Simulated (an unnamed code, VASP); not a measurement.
# Two plane-wave programs on InSb3

```xyz
4
Lattice="4.3165 -0.0362 -0.0018 -0.0362 6.1570 0.0039 -0.0018 0.0039 4.3018" Properties=species:S:1:pos:R:3 pbc="T T T"
In   -0.0360    0.0312    1.0792
Sb    2.1429   -0.0998    3.2267
Sb    0.0830    3.0413    1.0688
Sb    2.0885    3.1520   -1.0708
```

Change from the starting cell: all atoms moved at random, sigma 0.1 Å a component; relaxed back.

Alike in both runs: functional PBE; dispersion D3(BJ); k mesh 8 × 8 × 8; occupations gaussian, width 0.15 eV; no spin polarisation.

The unnamed code relaxed the structure, and its values are those at the end. VASP's run is a single point on that final structure, the one shown.

|  | VASP | unnamed code |
| --- | --- | --- |
| version | VASP 6.6.1 | unnamed code |
| potentials or method | VASP PAW PBE potentials, release 64 (In_d, Sb) | scalar-relativistic, plane waves, PAW |
| plane-wave cutoff (eV) | 500 | 420 |
| valence electrons in the cell | 28 | 58 |

|  | VASP | unnamed code | unnamed code less VASP |
| --- | --- | --- | --- |
| gap on the k mesh at the Fermi level (eV) | none | none | - |
| pressure (GPa) | 0.0 | 0.0 | -0.02 |
| rms of the force components (eV/Å) | 0.010 | 0.002 | -0.0087 |

A gap of «none» marks a metal or a gap that the smearing closes. VASP's potentials hold 28 valence electrons a cell and the unnamed code's 58, so a difference there can come from the potentials and not from the codes.

Neither program's run includes spin-orbit coupling.

Cost of the runs:

- unnamed code: 12 min of wall time on 2 threads of an Intel Xeon 6975P-C (Granite Rapids), started by `dft run input.yaml --threads 2 --pin off --max-ram 5120MiB --backend cpu --events-out ev --progress --plain --runs-dir out`.

Each time is that of a single run on a host shared with other jobs, which can slow it. The unnamed code's time covers its whole relaxation, of 36 steps. The unnamed code was a development build.
